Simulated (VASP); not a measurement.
Input of a VASP 6.6.1 run:

Contents of INCAR:

```
SYSTEM = TiCo
PREC = Accurate
ENCUT = 600
EDIFF = 1E-6
ISMEAR = 0
SIGMA = 0.1
LREAL = .False.
LASPH = .True.
NELM = 200
ALGO = Normal
ISIF = 2
LWAVE = .False.
LCHARG = .False.
ISPIN = 2
MAGMOM = 0 3
LORBIT = 11
LMAXMIX = 4
GGA = PE
NBANDS = 22
GGA_COMPAT = .False.
```

Contents of KPOINTS:

```
regular mesh
0
Gamma
  6 6 6
  0 0 0
```

Contents of POSCAR:

```
TiCo
1.0
    2.9734410178      0.0000000000      0.0000000000
    0.0000000000      2.9734410178      0.0000000000
    0.0000000000      0.0000000000      2.9734410178
Ti Co
1 1
Direct
    0.5000000000      0.5000000000      0.5000000000
    0.0000000000      0.0000000000      0.0000000000
```

Potentials or basis: VASP PAW PBE potentials, release 64 (Ti_sv, Co).

Launch:

```console
$ cat potpaw_PBE.64/Ti_sv/POTCAR potpaw_PBE.64/Co/POTCAR > POTCAR
$ mpirun -np 1 vasp_std > vasp.out
```

Estimate the pressure.

-0.2 GPa.

Estimate the net moment.

0.36 μB per cell.

The PBE single point behind this (2 atoms in its input) took 25 s of wall time on one MPI rank of Intel Xeon 8481C. The host was shared, so the time is rough.
